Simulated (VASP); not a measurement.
Be3WN4: single point with PBE

The system is Be3WN4.

```
Be W N
1.0
    -2.08724    2.08724    4.15333
     2.08724   -2.08724    4.15333
     2.08724    2.08724   -4.15333
Be W N
3 1 4
Direct
  0.25000 0.75000 0.50000
  0.75000 0.25000 0.50000
  0.50000 0.50000 0.00000
  0.00000 0.00000 0.00000
  0.61152 0.61152 0.48182
  0.87030 0.38848 0.00000
  0.38848 0.87030 0.00000
  0.12970 0.12970 0.51818
```

```json
{"Program": "VASP 6.6.1", "Task": "single point", "Functional": "PBE", "Potentials or basis": "VASP PAW PBE potentials, release 64 (Be, W_sv, N)", "Cutoff": "520 eV", "k mesh": "8 × 8 × 8", "Occupations": "gaussian, width 0.02 eV", "Spin": "no spin polarisation", "Dipole correction": "no", "k mesh for the DOS": "12 × 12 × 12", "Occupations for the DOS": "tetrahedron", "Further INCAR settings": "ALGO = Normal; EDIFF = 1e-06"}
```

```yaml
Valence_electrons_inside_the_program's_atomic_spheres: Be 1.10, 1.11 (each value once); W 12.41; N 3.82
```

Levels at points of the mesh, in eV from the valence-band top:
```
           k point  band 18  band 19  band 20  band 21  band 22  band 23
(0.00, 0.00, 0.00)    -1.22    -0.71    -0.71     3.54     3.84     4.32
(0.50, 0.00, 0.00)    -1.07    -0.47    -0.28     3.56     3.97     4.76
(0.50, 0.50, 0.00)    -1.03    -0.28    -0.17     3.37     3.97     5.65
(0.50, 0.50, 0.50)    -1.03    -0.19    -0.19     3.16     3.48     4.28
```

Run time: 17 min on 1 thread of Intel Xeon 8259CL (shared host), peak memory 0.41 GiB.

Caveat: spin-orbit coupling is left out, which moves the levels of the heavy elements.
